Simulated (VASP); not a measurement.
# SiO2 (Pmma) in VASP: notebook, part 2 of 2

VASP 6.6.1. The steps go on from the part before.

## (3) Relaxation of shape and atoms at fixed volume, LDA (15.27 Å³/atom)

This run uses another cell than the first one, of 15.27 Å³/atom.

File INCAR:

```
ALGO     = Normal         # electronic algorithm
EDIFF    = 1E-7           # SCF threshold, eV
EDIFFG   = -0.01          # ionic threshold
ENCUT    = 600            # plane-wave cutoff, eV
IBRION   = 2              # ionic algorithm
ISIF     = 4              # what is computed and relaxed
ISMEAR   = 0              # smearing method
LASPH    = T              # aspherical terms in the spheres
LCHARG   = F              # write CHGCAR
LREAL    = Auto         
LWAVE    = F              # write WAVECAR
NELM     = 100            # most SCF steps
NSW      = 50             # ionic steps
PREC     = Accurate       # precision mode
SIGMA    = 0.02           # smearing width, eV
```

File KPOINTS:

```
k-points
0
Gamma
  4 4 4
```

File POSCAR:

```
SiO2
1.0
    5.0979145792      0.0000000000      0.0000000000
    0.0000000000      6.8181460089      0.0000000000
    0.0000000000      0.0000000000      7.9094528732
Si O
6 12
Direct
    0.2500000000      0.2291076449      0.0948600790
    0.7500000000      0.7708923551      0.9051399210
    0.7500000000      0.2291076449      0.9051399210
    0.2500000000      0.7708923551      0.0948600790
    0.2500000000      0.5000000000      0.3884896327
    0.7500000000      0.5000000000      0.6115103673
    0.0000000000      0.3077550912      0.0000000000
    0.5000000000      0.6922449088      0.0000000000
    0.0000000000      0.6922449088      0.0000000000
    0.5000000000      0.3077550912      0.0000000000
    0.2500000000      0.0000000000      0.0986315457
    0.7500000000      0.0000000000      0.9013684543
    0.2500000000      0.3043170041      0.2822800331
    0.7500000000      0.6956829959      0.7177199669
    0.7500000000      0.3043170041      0.7177199669
    0.2500000000      0.6956829959      0.2822800331
    0.5000000000      0.5000000000      0.5000000000
    0.0000000000      0.5000000000      0.5000000000
```

Potentials or basis: VASP PAW LDA potentials, release 64 (Si, O).

On the command line:

```console
$ cat potpaw_LDA.64/Si/POTCAR potpaw_LDA.64/O/POTCAR > POTCAR
$ mpirun -np 1 vasp_std > vasp.out
```

OUTCAR:

```text
EDIFF = 1E-7
   EDIFFG = -0.01
   ENCUT = 600
   IBRION = 2
   ISIF = 4
   ISMEAR = 0
   LASPH = T
   LREAL = Auto
   NELM = 100
   NSW = 50
   PREC = Accurate

 ion  position               nearest neighbor table
   1  0.250  0.229  0.095-  11 1.56  13 1.57   7 1.57  10 1.57   3 2.96   3 2.96   5 2.97   4 3.12

   2  0.750  0.771  0.905-  12 1.56  14 1.57   8 1.57   9 1.57   4 2.96   4 2.96   6 2.97   3 3.12

   3  0.750  0.229  0.905-  12 1.56  15 1.57   7 1.57  10 1.57   1 2.96   1 2.96   6 2.97   2 3.12
[... 7 lines left out ...]
   7  0.000  0.308  0.000-   1 1.57   3 1.57
   8  0.500  0.692  0.000-   2 1.57   4 1.57
   9  0.000  0.692  0.000-   2 1.57   4 1.57
  10  0.500  0.308  0.000-   1 1.57   3 1.57
  11  0.250  0.000  0.099-   1 1.56   4 1.56
  12  0.750  0.000  0.901-   2 1.56   3 1.56
  13  0.250  0.304  0.282-   1 1.57   5 1.58
  14  0.750  0.696  0.718-   2 1.57   6 1.58
  15  0.750  0.304  0.718-   3 1.57   6 1.58
  16  0.250  0.696  0.282-   4 1.57   5 1.58
  17  0.500  0.500  0.500-   5 1.55   6 1.55
  18  0.000  0.500  0.500-   5 1.55   6 1.55

  LATTYP: Found a simple orthorhombic cell.
 ALAT       =     5.0979145792
 B/A-ratio  =     1.3374382609
 C/A-ratio  =     1.5515075332

  Lattice vectors:

 A1 = (   5.0979145792,   0.0000000000,   0.0000000000)
 A2 = (   0.0000000000,   6.8181460089,   0.0000000000)
 A3 = (   0.0000000000,   0.0000000000,   7.9094528732)

Analysis of symmetry for initial positions (statically):
=====================================================================
 Subroutine PRICEL returns:
 Original cell was already a primitive cell.

 Routine SETGRP: Setting up the symmetry group for a
 simple orthorhombic supercell.

 Subroutine GETGRP returns: Found  8 space group operations
 (whereof  4 operations were pure point group operations)
 out of a pool of  8 trial point group operations.

The static configuration has the point symmetry C_2h.
[... 188 lines left out ...]

 number of electron      95.9999971 magnetization

 Free energy of the ion-electron system (eV)
  ---------------------------------------------------
  ext. energy  EPLUGINS =         0.00000000
  ---------------------------------------------------
  free energy    TOTEN  =      -154.22065245 eV

  energy without entropy =     -154.22065245  energy(sigma->0) =     -154.22065245

------------------------ aborting loop because EDIFF is reached ----------------------------------------

  FORCE on cell =-STRESS in cart. coord.  units (eV):
  Direction    XX          YY          ZZ          XY          YZ          ZX
  --------------------------------------------------------------------------------------
  -------------------------------------------------------------------------------------
  Total       24.3154275     23.8347419     23.8540802      0.0000000      0.0000000      0.0000000
  in kB      141.7056600    138.9043166    139.0170164      0.0000000      0.0000000      0.0000000
  external PRESSURE =     139.8756643 kB  Pullay stress =       0.0000000 kB
[... 137 lines left out ...]
  FREE ENERGIE OF THE ION-ELECTRON SYSTEM (eV)
  ---------------------------------------------------
  free  energy   TOTEN  =      -154.2888411178 eV

  energy  without entropy=     -154.2888411178  energy(sigma->0) =     -154.28884112

[... ionic steps 4 to 20 ...]

--------------------------------------- Ionic step       21  -------------------------------------------

 number of electron      95.9999970 magnetization

------------------------ aborting loop because EDIFF is reached ----------------------------------------
[... 99 lines left out ...]
--------------------------------------- Ionic step       23  -------------------------------------------

 number of electron      95.9999971 magnetization

 Free energy of the ion-electron system (eV)
  ---------------------------------------------------
  ext. energy  EPLUGINS =         0.00000000
  ---------------------------------------------------
  free energy    TOTEN  =      -154.32084719 eV

  energy without entropy =     -154.32084719  energy(sigma->0) =     -154.32084719

 E-fermi :  -0.2408     XC(G=0):  -8.3170

 val. band max:       -0.3683010395   @ k =   0.0000   0.0000   0.5000
 cond. band min:       5.0709605949   @ k =   0.0000   0.0000   0.0000
 fundamental gap:      5.4392616344
 Fermi energy:        -0.2408279634

 k-point     1 :       0.0000    0.0000    0.0000
  band No.  band energies     occupation
      1     -20.2677      2.00000
      2     -19.4519      2.00000
      3     -19.3255      2.00000
      4     -19.1274      2.00000
      5     -18.2539      2.00000
      6     -18.1915      2.00000
[... 1453 lines left out ...]
     57       9.3557      0.00000
     58       9.3557      0.00000

 [... further k-points ...]

------------------------ aborting loop because EDIFF is reached ----------------------------------------

  FORCE on cell =-STRESS in cart. coord.  units (eV):
  Direction    XX          YY          ZZ          XY          YZ          ZX
  --------------------------------------------------------------------------------------
  -------------------------------------------------------------------------------------
  Total       18.2031386     18.2658709     18.2978250      0.0000000      0.0000000      0.0000000
  in kB      106.0844097    106.4500016    106.6362241      0.0000000      0.0000000      0.0000000
  external PRESSURE =     106.3902118 kB  Pullay stress =       0.0000000 kB
[... 33 lines left out ...]
  FREE ENERGIE OF THE ION-ELECTRON SYSTEM (eV)
  ---------------------------------------------------
  free  energy   TOTEN  =      -154.3208471867 eV

  energy  without entropy=     -154.3208471867  energy(sigma->0) =     -154.32084719

 reached required accuracy - stopping structural energy minimisation
```

It took 2.8 h on 1 thread of Oxide Virtual Turin-like, shared host; peak memory 0.47 GiB.

Results:

```
Free energy                  : -154.3208 eV
Energy gained by relaxing    : 5.6 meV/atom
Ionic steps                  : 23
Pressure after relaxing      : 10.6 GPa
Largest force after relaxing : 0.008 eV/Å
Band gap on the k mesh       : 5.44 eV (least direct gap 5.56 eV)
```

Forces in eV/Å, atoms in the order of the input:
```
Si   0.000  0.005 -0.005
Si   0.000 -0.005  0.005
Si   0.000  0.005  0.005
Si   0.000 -0.005 -0.005
Si   0.000  0.000 -0.001
Si   0.000  0.000  0.001
O    0.000  0.000  0.000
O    0.000  0.000  0.000
O    0.000  0.000  0.000
O    0.000  0.000  0.000
O    0.000  0.000  0.001
O    0.000  0.000 -0.001
O    0.000  0.008  0.001
O    0.000 -0.008 -0.001
O    0.000  0.008 -0.001
O    0.000 -0.008  0.001
O    0.000  0.000  0.000
O    0.000  0.000  0.000
```

Step by step:
```tsv
step	energy change (eV)	largest force (eV/Å)	pressure (GPa)	volume (Å³)
1	0.0000	0.4702	13.99	274.92
2	-0.0576	0.2226	12.60	274.92
3	-0.0682	0.3293	11.69	274.92
4	-0.0479	0.9634	11.11	274.92
5	-0.0732	0.2355	11.51	274.92
6	-0.0792	0.3346	11.34	274.92
7	-0.0792	0.3632	11.33	274.92
8	-0.0821	0.2871	11.29	274.92
9	-0.0870	0.1534	11.16	274.92
10	-0.0873	0.2020	11.12	274.92
11	-0.0894	0.1123	11.08	274.92
12	-0.0910	0.1706	11.02	274.92
13	-0.0912	0.2175	10.99	274.92
14	-0.0935	0.1917	10.94	274.92
15	-0.0984	0.1190	10.77	274.92
16	-0.0983	0.0853	10.44	274.92
17	-0.1000	0.0484	10.62	274.92
18	-0.1000	0.0521	10.63	274.92
19	-0.1001	0.0481	10.63	274.92
20	-0.1001	0.0250	10.63	274.92
21	-0.1002	0.0121	10.63	274.92
22	-0.1002	0.0206	10.63	274.92
23	-0.1002	0.0079	10.64	274.92
```

Final structure:
```
Si O
1.0
     5.15441    0.00000    0.00000
     0.00000    6.78579    0.00000
     0.00000    0.00000    7.86006
Si O
6 12
Direct
  0.25000 0.23140 0.09260
  0.75000 0.76860 0.90740
  0.75000 0.23140 0.90740
  0.25000 0.76860 0.09260
  0.25000 0.50000 0.38889
  0.75000 0.50000 0.61111
  0.00000 0.31526 0.00000
  0.50000 0.68474 0.00000
  0.00000 0.68474 0.00000
  0.50000 0.31526 0.00000
  0.25000 0.00000 0.08531
  0.75000 0.00000 0.91469
  0.25000 0.29801 0.28552
  0.75000 0.70199 0.71448
  0.75000 0.29801 0.71448
  0.25000 0.70199 0.28552
  0.50000 0.50000 0.50000
  0.00000 0.50000 0.50000
```
